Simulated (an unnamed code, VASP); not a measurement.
## CsI in VASP and in the unnamed code

```
Cs I
1.0
     4.84614    0.01859   -0.04297
     0.01859    4.63292   -0.00041
    -0.04297   -0.00041    4.64840
Cs I
1 1
Direct
  0.99831 0.99494 0.94552
  0.50169 0.50506 0.55448
```

Change from the starting cell: all atoms moved at random, cell strained at random.

Alike in both runs: task single point; functional PBE; k mesh 6 × 6 × 6; occupations gaussian, width 0.02 eV; no spin polarisation.

|  | VASP | unnamed code |
| --- | --- | --- |
| version | VASP 6.6.1 | unnamed code |
| potentials or method | VASP PAW PBE potentials, release 64 (Cs_sv, I), cutoff 520 eV | scalar-relativistic, plane waves, PAW |
| valence electrons in the cell | 16 | 26 |

|  | VASP | unnamed code | unnamed code less VASP |
| --- | --- | --- | --- |
| gap on the k mesh at the Fermi level (eV) | 3.57 | 3.58 | +0.009 |
| least direct gap on the mesh (eV) | 3.64 | 3.65 | +0.009 |
| pressure (GPa) | 0.4 | 0.3 | -0.03 |
| traceless stress, the component that is largest in VASP (GPa) | -0.36 | -0.36 | -0.002 |
| rms of the force components (eV/Å) | 0.143 | 0.140 | -0.0027 |

Atom by atom the forces differ by 0.003 eV/Å (rms over components). The functional is the same, so the differences come from potentials, cutoffs and numerics. VASP's potentials hold 16 valence electrons a cell and the unnamed code's 26, so a difference there can come from the potentials and not from the codes.

Spin-orbit coupling is off throughout.

Cost of the runs:

- unnamed code: 53 s of wall time on 1 thread (processor not recorded), started by `dft run input.yaml --threads 1 --pin off --max-ram 1331MiB --backend cpu --events-out ev --progress --plain --runs-dir out`.

Each run was timed once on a host shared with other jobs, which can slow it. A time includes anything else that the run computed. The unnamed code was a development build. These times show the scale of the cost.
